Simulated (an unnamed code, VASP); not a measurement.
**Two plane-wave programs on PbSe2**

The input INCAR:

```
SYSTEM = PbSe2
  PREC = Accurate
  ENCUT = 500
  EDIFF = 1E-7
  ISMEAR = -1
  SIGMA = 0.03
  LREAL = .False.
  LASPH = .True.
  NELM = 120
  ALGO = Normal
  ISIF = 3
  LWAVE = .False.
  LCHARG = .False.
  GGA = PE
  IBRION = 2
  NSW = 100
  EDIFFG = -0.005
  GGA_COMPAT = .False.
  NELMIN = 4
```

Contents of KPOINTS:

```
regular mesh
0
Gamma
  9 9 9
  0 0 0
```

Contents of POSCAR:

```
PbSe2
1.0
    0.0000000000      3.2943965841      3.2943965841
    3.2943965841      0.0000000000      3.2943965841
    3.2943965841      3.2943965841      0.0000000000
Pb Se
1 2
Direct
    0.0000000000      0.0000000000      0.0000000000
    0.2500000000      0.2500000000      0.2500000000
    0.7500000000      0.7500000000      0.7500000000
```

Input for the unnamed code:

```yaml
crystal:
  lattice:
    - [0.0, 3.2943965841, 3.2943965841]
    - [3.2943965841, 0.0, 3.2943965841]
    - [3.2943965841, 3.2943965841, 0.0]
  atoms:
    - { symbol: Pb, position: [0.0, 0.0, 0.0] }
    - { symbol: Se, position: [0.25, 0.25, 0.25] }
    - { symbol: Se, position: [0.75, 0.75, 0.75] }
kpoints:
  mp_grid: { grid: [9, 9, 9] }
scf:
  occupations: { method: fermi_dirac, width: 0.03 }
hamiltonian:
  xc: pbe
  pseudopotentials: { kind: paw }
output:
  forces: true
  stress: true
relax:
  f_tol: 0.005
  max_steps: 80
  cell: {}
```

Alike in both runs: task relaxation of cell and atoms; functional PBE; k mesh 9 × 9 × 9; occupations fermi-dirac, width 0.03 eV; no spin polarisation.

|  | VASP | unnamed code |
| --- | --- | --- |
| version | VASP 6.6.1 | unnamed code |
| potentials or method | VASP PAW PBE potentials, release 64 (Pb_d, Se) | PAW with the unnamed code's default frozen-core files, scalar-relativistic |
| plane-wave cutoff (eV) | 500 | 420 |
| valence electrons in the cell | 26 | 46 |

The unnamed code gave:

- relaxed volume (Å³/atom): 30.13
- relaxed cell length with the largest relative difference (Å): 5.037

Task: Estimate VASP's values.

Result: Relaxed volume (Å³/atom): 30.17; relaxed cell length with the largest relative difference (Å): 5.040.

VASP's potentials hold 26 valence electrons a cell and the unnamed code's 46, so a difference there can come from the potentials and not from the codes.

Neither program's run includes spin-orbit coupling. Noted on VASP's run: the volume moved by over 15 %.
